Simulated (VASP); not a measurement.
Write the native input for VASP 6.6.1 that does the following.

```yaml
Task: single point
Functional: PBE
Potentials_or_basis: VASP PAW PBE potentials, release 64 (Ta_pv, N)
Cutoff: 600 eV
k_mesh: 11 × 11 × 11
Occupations: methfessel-paxton, width 0.1 eV
Spin: no spin polarisation
Dipole_correction: no
Further_INCAR_settings: ALGO = Normal; EDIFF = 1e-06; NBANDS = 15
```

The structure of TaN lies in POSCAR:

```
TaN
1.0
    0.0000000000      2.2062802517      2.2062802517
    2.2062802517      0.0000000000      2.2062802517
    2.2062802517      2.2062802517      0.0000000000
Ta N
1 1
Direct
    0.5000000000      0.5000000000      0.5000000000
    0.0000000000      0.0000000000      0.0000000000
```

The input as run:

INCAR

```
SYSTEM = TaN
PREC = Accurate ; ENCUT = 600
EDIFF = 1E-6 ; ISMEAR = 1
SIGMA = 0.1 ; LREAL = .FALSE.
LASPH = .TRUE. ; NELM = 120
ALGO = Normal ; ISIF = 2
LWAVE = .FALSE. ; LCHARG = .TRUE.
GGA = PE ; LELF = .TRUE.
LVHAR = .TRUE. ; NBANDS = 15
GGA_COMPAT = .FALSE.
```

KPOINTS

```
regular mesh
0
G
  11 11 11
  0 0 0
```

Potentials or basis: VASP PAW PBE potentials, release 64 (Ta_pv, N).

Command:

```sh
$ cat potpaw_PBE.64/Ta_pv/POTCAR potpaw_PBE.64/N/POTCAR > POTCAR
$ mpirun -np 1 vasp_std > vasp.out
```

It gave:

```json
{"Pressure": "1.7 GPa", "Band gap on the k mesh": "zero (bands 8 and 9 overlap by 3.73 eV)"}
```

Caveat: spin-orbit coupling is left out, which moves the levels of the heavy elements.

It took 26 s on 1 thread of Intel Xeon 8481C, with other jobs on the host, peak memory 0.17 GiB.
